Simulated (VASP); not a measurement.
# HfC2 (P6/mmm) in VASP: single point with PBE

Aim: the single point of HfC2 with PBE.

Everything below comes from runs of VASP 6.6.1. Logs are shortened: lines on timing, memory, paths and dates and some standing lists are left out, and cuts for length are marked.

### Step 1. The cell of the first run

Symmetry: P6/mmm, No. 191, hexagonal system. The conventional cell has a = 3.278 Å, b = 3.278 Å, c = 3.179 Å, α = 90.00°, β = 90.00°, γ = 120.00°. Within 3.3 Å of Hf (site symmetry 6/mmm) lie 12 C at 2.47 Å and 8 Hf at 3.18 to 3.28 Å. Within 2.5 Å of C (site symmetry -6m2) lie 3 C at 1.89 Å and 6 Hf at 2.47 Å.

The cell was generated, and may not be a known phase.

### Step 2. Single point, PBE

File INCAR:

```
PREC = Accurate
ENCUT = 600
EDIFF = 1E-6
ISMEAR = 0
SIGMA = 0.1
LREAL = F
LASPH = T
NELM = 120
ALGO = Normal
ISIF = 2
LWAVE = F
LCHARG = T
GGA = PE
LELF = T
LVHAR = T
NBANDS = 16
GGA_COMPAT = F
```

File KPOINTS:

```
regular mesh
0
Gamma
  6 6 6
```

File POSCAR:

```
HfC2
1.0
    3.2782124649      0.0000000000      0.0000000000
   -1.6391062325      2.8390152736      0.0000000000
    0.0000000000      0.0000000000      3.1790710676
Hf C
1 2
Direct
    0.0000000000      0.0000000000      0.0000000000
    0.3333333333      0.6666666667      0.5000000000
    0.6666666667      0.3333333333      0.5000000000
```

Potentials or basis: VASP PAW PBE potentials, release 64 (Hf_pv, C).

On the command line:

```sh
$ cat potpaw_PBE.64/Hf_pv/POTCAR potpaw_PBE.64/C/POTCAR > POTCAR
$ mpirun -np 1 vasp_std > vasp.out
```

OUTCAR:

```text
PREC = Accurate
   ENCUT = 600
   EDIFF = 1E-6
   ISMEAR = 0
   LREAL = F
   LASPH = T
   NELM = 120
   ISIF = 2
   GGA = PE

 ion  position               nearest neighbor table
   1  0.000  0.000  0.000-   2 2.47   3 2.47   2 2.47   3 2.47   3 2.47   3 2.47   2 2.47   2 2.47
                             3 2.47   3 2.47   2 2.47   2 2.47
   2  0.333  0.667  0.500-   3 1.89   3 1.89   3 1.89   1 2.47   1 2.47   1 2.47   1 2.47   1 2.47
                             1 2.47
   3  0.667  0.333  0.500-   2 1.89   2 1.89   2 1.89   1 2.47   1 2.47   1 2.47   1 2.47   1 2.47
                             1 2.47

  LATTYP: Found a hexagonal cell.
 ALAT       =     3.2782124649
 C/A-ratio  =     0.9697574827

  Lattice vectors:

 A1 = (   3.2782124649,   0.0000000000,   0.0000000000)
 A2 = (  -1.6391062325,   2.8390152736,   0.0000000000)
 A3 = (   0.0000000000,   0.0000000000,   3.1790710676)

Analysis of symmetry for initial positions (statically):
=====================================================================
 Subroutine PRICEL returns:
 Original cell was already a primitive cell.

 Routine SETGRP: Setting up the symmetry group for a
 hexagonal supercell.

 Subroutine GETGRP returns: Found 24 space group operations
 (whereof 24 operations were pure point group operations)
 out of a pool of 24 trial point group operations.

The static configuration has the point symmetry D_6h.

Analysis of symmetry for dynamics (positions and initial velocities):
=====================================================================
 Subroutine PRICEL returns:
 Original cell was already a primitive cell.

 Routine SETGRP: Setting up the symmetry group for a
 hexagonal supercell.

 Subroutine GETGRP returns: Found 24 space group operations
 (whereof 24 operations were pure point group operations)
 out of a pool of 24 trial point group operations.

The dynamic configuration has the point symmetry D_6h.

 Subroutine INISYM returns: Found 24 space group operations
 (whereof 24 operations are pure point group operations),
 and found     1 'primitive' translations

----------------------------------------------------------------------------------------

                                     Primitive cell

  volume of cell :      29.5873

  direct lattice vectors                    reciprocal lattice vectors
     3.278212465  0.000000000  0.000000000     0.305044292  0.176117404  0.000000000
    -1.639106233  2.839015274  0.000000000     0.000000000  0.352234808  0.000000000
     0.000000000  0.000000000  3.179071068     0.000000000  0.000000000  0.314557296

  length of vectors
     3.278212465  3.278212465  3.179071068     0.352234808  0.352234808  0.314557296

  position of ions in fractional coordinates (direct lattice)
     0.000000000  0.000000000  0.000000000
     0.333333333  0.666666667  0.500000000
     0.666666667  0.333333333  0.500000000

  ion indices of the primitive-cell ions
   primitive index   ion index
                 1           1
                 2           2
                 3           3

----------------------------------------------------------------------------------------

 KPOINTS: regular mesh

Automatic generation of k-mesh.
 Grid dimensions read from file:
 generate k-points for:    6    6    6

 Generating k-lattice:

  Cartesian coordinates                     Fractional coordinates (reciprocal lattice)
     0.050840715  0.029352901  0.000000000     0.166666667 -0.000000000  0.000000000
     0.000000000  0.058705801  0.000000000     0.000000000  0.166666667  0.000000000
     0.000000000  0.000000000  0.052426216     0.000000000  0.000000000  0.166666667

  Length of vectors
     0.058705801  0.058705801  0.052426216

  Shift w.r.t. Gamma in fractional coordinates (k-lattice)
     0.000000000  0.000000000  0.000000000

 Subroutine IBZKPT returns following result:
 ===========================================

 Found     28 irreducible k-points:

 Following reciprocal coordinates:
            Coordinates               Weight
  0.000000  0.000000  0.000000      1.000000
  0.166667  0.000000  0.000000      6.000000
  0.333333  0.000000  0.000000      6.000000
  0.500000  0.000000  0.000000      3.000000
  0.166667  0.166667  0.000000      6.000000
  0.333333  0.166667  0.000000     12.000000
[... 16 lines left out ...]
  0.166667  0.000000  0.500000      6.000000
  0.333333  0.000000  0.500000      6.000000
 [... further k-points ...]
   k-points           NKPTS =     28   k-points in BZ     NKDIM =     28   number of bands    NBANDS=     16
   number of dos      NEDOS =    301   number of ions     NIONS =      3
   total plane-waves  NPLWV =  21952
   dimension x,y,z NGX =    28 NGY =   28 NGZ =   28
   dimension x,y,z NGXF=    56 NGYF=   56 NGZF=   56
   ions per type =               1   2
   NGX,Y,Z   is equivalent  to a cutoff of  14.20, 14.20, 14.64 a.u.
   NGXF,Y,Z  is equivalent  to a cutoff of  28.40, 28.40, 29.28 a.u.
 SYSTEM =  unknown system
   PREC   = accura    normal or accurate (medium, high low for compatibility)
   ISTART =      0    job   : 0-new  1-cont  2-samecut
   ICHARG =      2    charge: 1-file 2-atom 10-const
   ISPIN  =      1    spin polarized calculation?
   LNONCOLLINEAR =      F non collinear calculations
   LSORBIT =      F    spin-orbit coupling
   LASPH  =      T    aspherical Exc in radial PAW
   ENCUT  =  600.0 eV  44.10 Ry    6.64 a.u.   6.55  6.55  6.35*2*pi/ulx,y,z
   NELM   =    120;   NELMIN=  2; NELMDL= -5     # of ELM steps
   EDIFF  = 0.1E-05   stopping-criterion for ELM
   LREAL  =      F    real-space projection
   EDIFFG = 0.1E-04   stopping-criterion for IOM
   NSW    =      0    number of steps for IOM
   IBRION =     -1    ionic relax: 0-MD 1-quasi-New 2-CG
   NFREE  =      0    steps in history (QN), initial steepest desc. (CG)
   ISIF   =      2    stress and relaxation
   ISYM   =      2    0-nonsym 1-usesym 2-fastsym
   POTIM  = 0.5000    time-step for ionic-motion
   TEBEG  =    0.0;   TEEND  =   0.0 temperature during run
   PSTRESS=    0.0 pullay stress
   NELECT =      18.0000    total number of electrons
   NUPDOWN=      -1.0000    fix difference up-down
   EMIN   =  10.00;   EMAX   =-10.00  energy-range for DOS
   EFERMI =   0.00;   METHOD = LEGACY
   ISMEAR =     0;   SIGMA  =   0.10  broadening in eV -4-tet -1-fermi 0-gaus
   EFERMI_NEDOS =   21; number of points for ismear=-14 and -15
   IALGO  =     38    algorithm
   IMIX   =      4    mixing-type and parameters
     AMIX     =   0.40;   BMIX     =  1.00
     AMIX_MAG =   1.60;   BMIX_MAG =  1.00
  volume/ion in A,a.u.               =       9.86        66.55
  Fermi-wavevector in a.u.,A,eV,Ry     =   1.387173  2.621377 26.180998  1.924249
  Thomas-Fermi vector in A             =   2.511419
   LORBIT       =      0    0 simple, 1 ext, 2 COOP (PROOUT), +10 PAW based schemes
   GGA     = PE    functional components
   LHFCALC =     F    Hartree Fock is set to
   AEXX    =    0.0000 exact exchange contribution
   IVDW    =     0    specifies the selected vdW correction
   LEPSILON=     F    determine dielectric tensor
   LRPA    =     F    only Hartree local field effects (RPA)
 non-spin polarized calculation
 Gauss-broadening in eV      SIGMA  =   0.10
  energy-cutoff  :      600.00
  volume of cell :       29.59
 maximum number of plane-waves:      1009
 NGX is ok and might be reduce to    28

 number of electron      18.0000001 magnetization

 Free energy of the ion-electron system (eV)
  ---------------------------------------------------
  ext. energy  EPLUGINS =         0.00000000
  ---------------------------------------------------
  free energy    TOTEN  =       -25.86000029 eV

  energy without entropy =      -25.85434876  energy(sigma->0) =      -25.85717452

 E-fermi :   8.5277     XC(G=0): -12.8614

 val. band max:        8.4720746506   @ k =   0.3333   0.1667   0.5000
 cond. band min:       8.5521927710   @ k =   0.0000   0.0000   0.1667
 fundamental gap:      0.0801181204
 Fermi energy:         8.5277260307

 k-point     1 :       0.0000    0.0000    0.0000
  band No.  band energies     occupation
      1     -22.6049      2.00000
      2     -22.6049      2.00000
      3     -22.5855      2.00000
      4      -8.4448      2.00000
      5       2.7330      2.00000
      6       2.7330      2.00000
[... 8 lines left out ...]
     15      12.5638      0.00000
     16      12.5638      0.00000

 k-point     2 :       0.1667    0.0000    0.0000
  band No.  band energies     occupation
      1     -22.7493      2.00000
      2     -22.6366      2.00000
      3     -22.5647      2.00000
      4      -7.9080      2.00000
      5       0.5834      2.00000
      6       2.7073      2.00000
[... 8 lines left out ...]
     15      13.1166      0.00000
     16      13.8466      0.00000

 k-point     3 :       0.3333    0.0000    0.0000
  band No.  band energies     occupation
      1     -23.0246      2.00000
      2     -22.6991      2.00000
      3     -22.5228      2.00000
      4      -6.4708      2.00000
      5      -2.0382      2.00000
      6       2.5939      2.00000
[... 8 lines left out ...]
     15      15.4692      0.00000
     16      15.8673      0.00000

 k-point     4 :       0.5000    0.0000    0.0000
  band No.  band energies     occupation
      1     -23.1561      2.00000
      2     -22.7301      2.00000
      3     -22.5017      2.00000
      4      -4.7082      2.00000
      5      -4.1413      2.00000
      6       2.5152      2.00000
[... 8 lines left out ...]
     15      16.3209      0.00000
     16      17.0422      0.00000

 k-point     5 :       0.1667    0.1667    0.0000
  band No.  band energies     occupation
      1     -22.9308      2.00000
      2     -22.7115      2.00000
      3     -22.5333      2.00000
      4      -6.9219      2.00000
      5      -1.1408      2.00000
      6       1.8482      2.00000
[... 8 lines left out ...]
     15      13.9218      0.00000
     16      14.4104      0.00000

 k-point     6 :       0.3333    0.1667    0.0000
  band No.  band energies     occupation
      1     -23.0866      2.00000
      2     -22.8047      2.00000
      3     -22.5018      2.00000
      4      -5.2380      2.00000
      5      -3.0974      2.00000
      6       0.7793      2.00000
[... 8 lines left out ...]
     15      15.6154      0.00000
     16      16.0741      0.00000
[... 267 lines left out ...]
 k-point    21 :       0.3333    0.3333    0.3333
  band No.  band energies     occupation
      1     -22.9191      2.00000
      2     -22.9191      2.00000
      3     -22.8546      2.00000
      4      -4.2047      2.00000
      5      -4.2047      2.00000
      6       0.9394      2.00000
[... 8 lines left out ...]
     15      16.5136      0.00000
     16      16.5136      0.00000

 k-point    22 :       0.0000    0.0000    0.5000
  band No.  band energies     occupation
      1     -23.1537      2.00000
      2     -22.5532      2.00000
      3     -22.5532      2.00000
      4      -6.3532      2.00000
      5      -0.7784      2.00000
      6       4.1471      2.00000
[... 8 lines left out ...]
     15      18.6318      0.00000
     16      18.6318      0.00000

 k-point    23 :       0.1667    0.0000    0.5000
  band No.  band energies     occupation
      1     -23.1136      2.00000
      2     -22.6808      2.00000
      3     -22.5813      2.00000
      4      -6.2344      2.00000
      5      -0.0667      2.00000
      6       1.4800      2.00000
[... 8 lines left out ...]
     15      17.1451      0.00000
     16      18.2782      0.00000

 k-point    24 :       0.3333    0.0000    0.5000
  band No.  band energies     occupation
      1     -23.0321      2.00000
      2     -22.9269      2.00000
      3     -22.6369      2.00000
      4      -5.8687      2.00000
      5      -1.1330      2.00000
      6       1.5863      2.00000
[... 8 lines left out ...]
     15      15.3443      0.00000
     16      17.0948      0.00000

 [... further k-points ...]

------------------------ aborting loop because EDIFF is reached ----------------------------------------

  FORCE on cell =-STRESS in cart. coord.  units (eV):
  Direction    XX          YY          ZZ          XY          YZ          ZX
  --------------------------------------------------------------------------------------
  -------------------------------------------------------------------------------------
  Total       -0.2907401     -0.2907401     -0.3081351      0.0000000     -0.0000000      0.0000000
  in kB      -15.7438312    -15.7438312    -16.6857885      0.0000000     -0.0000000      0.0000000
  external PRESSURE =     -16.0578170 kB  Pullay stress =       0.0000000 kB

 VOLUME and BASIS-vectors are now :
 -----------------------------------------------------------------------------
  energy-cutoff  :      600.00
  volume of cell :       29.59
      direct lattice vectors                 reciprocal lattice vectors
     3.278212465  0.000000000  0.000000000     0.305044292  0.176117404  0.000000000
    -1.639106233  2.839015274  0.000000000     0.000000000  0.352234808  0.000000000
     0.000000000  0.000000000  3.179071068     0.000000000  0.000000000  0.314557296

 POSITION                                       TOTAL-FORCE (eV/Angst)
 -----------------------------------------------------------------------------------
      0.00000      0.00000      0.00000         0.000000      0.000000      0.000000
     -0.00000      1.89268      1.58954         0.000000      0.000000     -0.000000
      1.63911      0.94634      1.58954        -0.000000      0.000000      0.000000
 -----------------------------------------------------------------------------------
    total drift:                               -0.000000      0.000000     -0.000000

  FREE ENERGIE OF THE ION-ELECTRON SYSTEM (eV)
  ---------------------------------------------------
  free  energy   TOTEN  =       -25.8600002898 eV

  energy  without entropy=      -25.8543487601  energy(sigma->0) =      -25.85717452
```

Wall time 9.8 s (1 thread of Intel Xeon 8481C, shared host); peak memory 0.17 GiB.

What came out:

```yaml
Free_energy: -25.8600 eV
Pressure: -1.6 GPa
Band_gap_on_the_k_mesh: zero (bands 9 and 10 overlap by 4.26 eV)
```

Levels at points of the mesh, in eV from the Fermi level:
| k point | band 6 | band 7 | band 8 | band 9 | band 10 | band 11 | band 12 | band 13 |
| --- | --- | --- | --- | --- | --- | --- | --- | --- |
| (0.00, 0.00, 0.00) | -5.79 | -3.85 | -3.44 | -2.93 | 1.74 | 1.74 | 3.05 | 3.62 |
| (0.50, 0.00, 0.00) | -6.01 | -4.67 | -4.46 | -0.20 | 2.66 | 2.82 | 3.06 | 3.73 |
| (0.00, 0.00, 0.50) | -4.38 | -4.38 | -2.45 | -2.08 | -2.08 | 0.32 | 0.32 | 0.81 |
| (0.50, 0.00, 0.50) | -7.35 | -5.95 | -4.66 | -0.59 | 4.76 | 5.28 | 5.81 | 6.09 |

Caveat: the k points lie up to 0.37 Å⁻¹ apart, too coarse for converged energies and pressures of a metal; spin-orbit coupling is left out, which moves the levels of the heavy elements.

The gap in the log of VASP goes by the Fermi energy; the results here count the filled bands.